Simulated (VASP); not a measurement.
# HfSn2Se6 (P1) in VASP: single point with PBE

Aim: the single point of HfSn2Se6 with PBE.

Everything below comes from runs of VASP 6.6.1. Logs are shortened: lines on timing, memory, paths and dates and some standing lists are left out, and cuts for length are marked.

## 1. The cell of the first run

The typed cell holds 9 atoms: a = 6.687 Å, b = 6.686 Å, c = 8.167 Å, α = 65.81°, β = 65.81°, γ = 60.00°.

## 2. Single point, PBE

Contents of INCAR:

```
ALGO     = Normal         # electronic algorithm
EDIFF    = 1E-6           # SCF threshold, eV
ENCUT    = 520            # plane-wave cutoff, eV
GGA      = PE             # functional
ISIF     = 2              # what is computed and relaxed
ISMEAR   = 0              # smearing method
LASPH    = True           # aspherical terms in the spheres
LCHARG   = False          # write CHGCAR
LREAL    = False          # projectors in reciprocal space
LWAVE    = False          # write WAVECAR
NBANDS   = 47             # bands
NELM     = 80             # most SCF steps
PREC     = Accurate       # precision mode
SIGMA    = 0.1            # smearing width, eV
```

Contents of KPOINTS:

```
k-points
0
Gamma
  4 4 4
```

Contents of POSCAR:

```
HfSn2Se6
1.0
   -3.3434308987      5.7909323154      0.0015790087
   -6.6862512465      0.0003449318      0.0016715445
   -3.3451137356      1.9313189861      7.1961869943
Hf Sn Se
1 2 6
Direct
   -0.0002208959      0.0002575818     -0.0000047193
    0.3333515946      0.3332816063      1.0000520418
    0.6667187841      0.6666488047     -0.0000520670
    0.0735845447      0.4041449385      0.7794981439
    0.4040998922      0.7429619942      0.7796653642
    0.7430132315      0.0735938158      0.7795196609
    0.9264988186      0.5958300842      0.2203695735
    0.2570660583      0.9263889388      0.2203931635
    0.5958879720      0.2568922357      0.2205588385
```

Potentials or basis: VASP PAW PBE potentials, release 64 (Hf_pv, Sn_d, Se).

Command:

```
$ cat potpaw_PBE.64/Hf_pv/POTCAR potpaw_PBE.64/Sn_d/POTCAR potpaw_PBE.64/Se/POTCAR > POTCAR
$ mpirun -np 1 vasp_std > vasp.out
```

OUTCAR:

```text
EDIFF = 1E-6
   ENCUT = 520
   GGA = PE
   ISIF = 2
   ISMEAR = 0
   LASPH = True
   LREAL = False
   NELM = 80
   PREC = Accurate

 ion  position               nearest neighbor table
   1  1.000  0.000  1.000-   9 2.72   4 2.72   6 2.72   8 2.72   7 2.72   5 2.72
   2  0.333  0.333  0.000-   7 2.74   8 2.74   5 2.74   6 2.74   9 2.74   4 2.74
   3  0.667  0.667  1.000-   5 2.74   4 2.74   8 2.74   7 2.74   6 2.74   9 2.74
   4  0.074  0.404  0.779-   1 2.72   3 2.74   2 2.74
   5  0.404  0.743  0.780-   1 2.72   3 2.74   2 2.74
   6  0.743  0.074  0.780-   1 2.72   3 2.74   2 2.74
   7  0.926  0.596  0.220-   1 2.72   2 2.74   3 2.74
   8  0.257  0.926  0.220-   1 2.72   2 2.74   3 2.74
   9  0.596  0.257  0.221-   1 2.72   2 2.74   3 2.74

  LATTYP: Found a triclinic cell.
 ALAT       =     6.6868101326
 B/A-ratio  =     0.9999096470
 C/A-ratio  =     1.2214053891
 COS(alpha) =     0.0000126572
 COS(beta)  =     0.4097845783
 COS(gamma) =     0.5000383754

  Lattice vectors:

 A1 = (   3.3434308987,  -5.7909323154,  -0.0015790087)
 A2 = (  -3.3428203478,  -5.7905873836,   0.0000925358)
 A3 = (   3.3451137356,  -1.9313189861,  -7.1961869943)

Analysis of symmetry for initial positions (statically):
=====================================================================
 Subroutine PRICEL returns:
 Original cell was already a primitive cell.

 Routine SETGRP: Setting up the symmetry group for a
 triclinic supercell.

 Subroutine GETGRP returns: Found  1 space group operations
 (whereof  1 operations were pure point group operations)
 out of a pool of  2 trial point group operations.

The static configuration has the point symmetry C_1 .

Analysis of symmetry for dynamics (positions and initial velocities):
=====================================================================
 Subroutine PRICEL returns:
 Original cell was already a primitive cell.

 Routine SETGRP: Setting up the symmetry group for a
 triclinic supercell.

 Subroutine GETGRP returns: Found  1 space group operations
 (whereof  1 operations were pure point group operations)
 out of a pool of  2 trial point group operations.

The dynamic configuration has the point symmetry C_1 .

 Subroutine INISYM returns: Found  1 space group operations
 (whereof  1 operations are pure point group operations),
 and found     1 'primitive' translations

----------------------------------------------------------------------------------------

                                     Primitive cell

  volume of cell :     278.5834

  direct lattice vectors                    reciprocal lattice vectors
    -3.343430899  5.790932315  0.001579009    -0.000002678  0.172694858 -0.046349242
    -6.686251247  0.000344932  0.001671545    -0.149576681 -0.086346390 -0.046356298
    -3.345113736  1.931318986  7.196186994     0.000034745 -0.000017837  0.138983419

  length of vectors
     6.686810133  6.686251464  8.167305932     0.178806505  0.178823346  0.138983425

  position of ions in fractional coordinates (direct lattice)
     0.999779104  0.000257582  0.999995281
     0.333351595  0.333281606  0.000052042
     0.666718784  0.666648805  0.999947933
     0.073584545  0.404144938  0.779498144
     0.404099892  0.742961994  0.779665364
     0.743013232  0.073593816  0.779519661
     0.926498819  0.595830084  0.220369574
     0.257066058  0.926388939  0.220393163
     0.595887972  0.256892236  0.220558838

  ion indices of the primitive-cell ions
   primitive index   ion index
                 1           1
                 2           2
                 3           3
                 4           4
                 5           5
                 6           6
                 7           7
                 8           8
                 9           9

----------------------------------------------------------------------------------------

 KPOINTS: k-points

Automatic generation of k-mesh.
 Grid dimensions read from file:
 generate k-points for:    4    4    4

 Generating k-lattice:

  Cartesian coordinates                     Fractional coordinates (reciprocal lattice)
    -0.000000670  0.043173714 -0.011587311     0.250000000 -0.000000000 -0.000000000
    -0.037394170 -0.021586598 -0.011589074    -0.000000000  0.250000000  0.000000000
     0.000008686 -0.000004459  0.034745855    -0.000000000 -0.000000000  0.250000000

  Length of vectors
     0.044701626  0.044705836  0.034745856

  Shift w.r.t. Gamma in fractional coordinates (k-lattice)
     0.000000000  0.000000000  0.000000000

 Subroutine IBZKPT returns following result:
 ===========================================

 Found     36 irreducible k-points:

 Following reciprocal coordinates:
            Coordinates               Weight
  0.000000  0.000000  0.000000      1.000000
  0.250000  0.000000  0.000000      2.000000
  0.500000  0.000000  0.000000      1.000000
 -0.000000  0.250000 -0.000000      2.000000
  0.250000  0.250000  0.000000      2.000000
  0.500000  0.250000  0.000000      2.000000
[... 16 lines left out ...]
  0.000000 -0.250000  0.250000      2.000000
  0.250000 -0.250000  0.250000      2.000000
 [... further k-points ...]
   k-points           NKPTS =     36   k-points in BZ     NKDIM =     36   number of bands    NBANDS=     47
   number of dos      NEDOS =    301   number of ions     NIONS =      9
   total plane-waves  NPLWV = 160000
   dimension x,y,z NGX =    50 NGY =   50 NGZ =   64
   dimension x,y,z NGXF=   100 NGYF=  100 NGZF=  128
   ions per type =               1   2   6
   NGX,Y,Z   is equivalent  to a cutoff of  12.43, 12.43, 13.03 a.u.
   NGXF,Y,Z  is equivalent  to a cutoff of  24.86, 24.86, 26.05 a.u.
 SYSTEM =  unknown system
   PREC   = accura    normal or accurate (medium, high low for compatibility)
   ISTART =      0    job   : 0-new  1-cont  2-samecut
   ICHARG =      2    charge: 1-file 2-atom 10-const
   ISPIN  =      1    spin polarized calculation?
   LNONCOLLINEAR =      F non collinear calculations
   LSORBIT =      F    spin-orbit coupling
   LASPH  =      T    aspherical Exc in radial PAW
   ENCUT  =  520.0 eV  38.22 Ry    6.18 a.u.  12.43 12.43 15.19*2*pi/ulx,y,z
   NELM   =     80;   NELMIN=  2; NELMDL= -5     # of ELM steps
   EDIFF  = 0.1E-05   stopping-criterion for ELM
   LREAL  =      F    real-space projection
   EDIFFG = 0.1E-04   stopping-criterion for IOM
   NSW    =      0    number of steps for IOM
   IBRION =     -1    ionic relax: 0-MD 1-quasi-New 2-CG
   NFREE  =      0    steps in history (QN), initial steepest desc. (CG)
   ISIF   =      2    stress and relaxation
   ISYM   =      2    0-nonsym 1-usesym 2-fastsym
   POTIM  = 0.5000    time-step for ionic-motion
   TEBEG  =    0.0;   TEEND  =   0.0 temperature during run
   PSTRESS=    0.0 pullay stress
   NELECT =      74.0000    total number of electrons
   NUPDOWN=      -1.0000    fix difference up-down
   EMIN   =  10.00;   EMAX   =-10.00  energy-range for DOS
   EFERMI =   0.00;   METHOD = LEGACY
   ISMEAR =     0;   SIGMA  =   0.10  broadening in eV -4-tet -1-fermi 0-gaus
   EFERMI_NEDOS =   21; number of points for ismear=-14 and -15
   IALGO  =     38    algorithm
   IMIX   =      4    mixing-type and parameters
     AMIX     =   0.40;   BMIX     =  1.00
     AMIX_MAG =   1.60;   BMIX_MAG =  1.00
  volume/ion in A,a.u.               =      30.95       208.89
  Fermi-wavevector in a.u.,A,eV,Ry     =   1.052366  1.988684 15.068114  1.107475
  Thomas-Fermi vector in A             =   2.187446
   LORBIT       =      0    0 simple, 1 ext, 2 COOP (PROOUT), +10 PAW based schemes
   GGA     = PE    functional components
   LHFCALC =     F    Hartree Fock is set to
   AEXX    =    0.0000 exact exchange contribution
   IVDW    =     0    specifies the selected vdW correction
   LEPSILON=     F    determine dielectric tensor
   LRPA    =     F    only Hartree local field effects (RPA)
 non-spin polarized calculation
 Gauss-broadening in eV      SIGMA  =   0.10
  energy-cutoff  :      520.00
  volume of cell :      278.58
 maximum number of plane-waves:      7562
 NGX is ok and might be reduce to    50

 number of electron      74.0000003 magnetization

 Free energy of the ion-electron system (eV)
  ---------------------------------------------------
  ext. energy  EPLUGINS =         0.00000000
  ---------------------------------------------------
  free energy    TOTEN  =       -44.15857435 eV

  energy without entropy =      -44.15796163  energy(sigma->0) =      -44.15826799

 E-fermi :   2.0462     XC(G=0):  -8.4281

 val. band max:        1.8758285429   @ k =   0.0000   0.0000   0.0000
 cond. band min:       2.2214379590   @ k =   0.5000  -0.0000   0.5000
 fundamental gap:      0.3456094161
 Fermi energy:         2.0462039312

 k-point     1 :       0.0000    0.0000    0.0000
  band No.  band energies     occupation
      1     -29.1520      2.00000
      2     -29.1519      2.00000
      3     -29.1073      2.00000
      4     -19.3016      2.00000
      5     -19.3016      2.00000
      6     -19.2919      2.00000
[... 39 lines left out ...]
     46       6.7201      0.00000
     47       6.7219      0.00000

 k-point     2 :       0.2500    0.0000    0.0000
  band No.  band energies     occupation
      1     -29.1520      2.00000
      2     -29.1520      2.00000
      3     -29.1073      2.00000
      4     -19.3095      2.00000
      5     -19.3070      2.00000
      6     -19.2861      2.00000
[... 39 lines left out ...]
     46       6.8249      0.00000
     47       7.1643      0.00000

 k-point     3 :       0.5000    0.0000    0.0000
  band No.  band energies     occupation
      1     -29.1520      2.00000
      2     -29.1520      2.00000
      3     -29.1073      2.00000
      4     -19.3143      2.00000
      5     -19.3104      2.00000
      6     -19.2821      2.00000
[... 1039 lines left out ...]
     46       6.9075      0.00000
     47       7.1789      0.00000

 k-point    24 :       0.2500   -0.2500    0.2500
  band No.  band energies     occupation
      1     -29.1521      2.00000
      2     -29.1520      2.00000
      3     -29.1073      2.00000
      4     -19.3181      2.00000
      5     -19.3026      2.00000
      6     -19.2909      2.00000
[... 39 lines left out ...]
     46       6.9956      0.00000
     47       7.1214      0.00000

 [... further k-points ...]
[... 5 lines left out ...]
  --------------------------------------------------------------------------------------
  -------------------------------------------------------------------------------------
  Total       -0.1149004     -0.1188613     -0.0797101      0.0044738     -0.0015607     -0.0051134
  in kB       -0.6608101     -0.6835901     -0.4584252      0.0257295     -0.0089759     -0.0294077
  external PRESSURE =      -0.6009418 kB  Pullay stress =       0.0000000 kB

 VOLUME and BASIS-vectors are now :
 -----------------------------------------------------------------------------
  energy-cutoff  :      520.00
  volume of cell :      278.58
      direct lattice vectors                 reciprocal lattice vectors
    -3.343430899  5.790932315  0.001579009    -0.000002678  0.172694858 -0.046349242
    -6.686251247  0.000344932  0.001671545    -0.149576681 -0.086346390 -0.046356298
    -3.345113736  1.931318986  7.196186994     0.000034745 -0.000017837  0.138983419

 POSITION                                       TOTAL-FORCE (eV/Angst)
 -----------------------------------------------------------------------------------
     -6.68951      7.72096      7.19773         0.000216      0.000287      0.000314
     -3.34312      1.93063      0.00146        -0.000152      0.000078     -0.000077
    -10.03145      5.79237      7.19798         0.000521     -0.000190      0.000506
     -5.55575      1.93172      5.61021         0.026668     -0.001731      0.006160
     -8.92678      3.84615      5.61250        -0.014319     -0.021713      0.005845
     -5.58386      5.80827      5.61087        -0.010950      0.023834      0.006018
     -7.81872      5.79110      1.58828        -0.027131      0.001787     -0.006014
     -7.79079      1.91462      1.58794         0.011013     -0.023988     -0.006036
     -4.44775      3.87680      1.58855         0.014132      0.021635     -0.006717
 -----------------------------------------------------------------------------------
    total drift:                               -0.000016     -0.000002      0.000003

  FREE ENERGIE OF THE ION-ELECTRON SYSTEM (eV)
  ---------------------------------------------------
  free  energy   TOTEN  =       -44.1585743549 eV

  energy  without entropy=      -44.1579616345  energy(sigma->0) =      -44.15826799
```

It took 8.4 min on 1 thread of Intel Xeon 8481C, shared host; peak memory 0.68 GiB.

Results:

```
Free energy            : -44.1586 eV
Pressure               : -0.1 GPa
Largest force          : 0.028 eV/Å
Band gap on the k mesh : 0.35 eV (least direct gap 0.55 eV)
```

Forces in eV/Å, atoms in the order of the input:
```
Hf   0.000  0.000  0.000
Sn   0.000  0.000  0.000
Sn   0.001  0.000  0.001
Se   0.027 -0.002  0.006
Se  -0.014 -0.022  0.006
Se  -0.011  0.024  0.006
Se  -0.027  0.002 -0.006
Se   0.011 -0.024 -0.006
Se   0.014  0.022 -0.007
```

Caveat: semilocal functionals underestimate gaps, and a narrow one can read as zero; spin-orbit coupling is left out, which moves the levels of the heavy elements. A k mesh can miss the band edges.
